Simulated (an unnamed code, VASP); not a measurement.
## Two plane-wave programs on Bi

```
Bi
1.0
     1.92209    3.32916    0.00000
    -1.92209    3.32916    0.00000
     0.00000    0.00000    6.03977
Bi
2
Direct
  0.33333 0.33334 0.25000
  0.66666 0.66667 0.75000
```

Alike in both runs: task single point; functional PBE; k mesh 10 × 10 × 6; occupations gaussian, width 0.0404 eV; no spin polarisation.

|  | VASP | unnamed code |
| --- | --- | --- |
| version | VASP 6.6.1 | unnamed code |
| potentials or method | VASP PAW PBE potentials, release 64 (Bi_d) | PAW plane waves |
| plane-wave cutoff (eV) | 520 | 420 |
| valence electrons in the cell | 30 | 30 |

```tsv
	VASP	unnamed code	unnamed code less VASP
pressure (GPa)	-6.7	-6.6	+0.06
traceless stress, the component that is largest in VASP (GPa)	1.20	1.20	-0.001
```

With one functional, cell and mesh, what is left measures potentials, basis and numerics. The unnamed code's warnings: structure snapped to symmetry.

Neither program's run includes spin-orbit coupling.
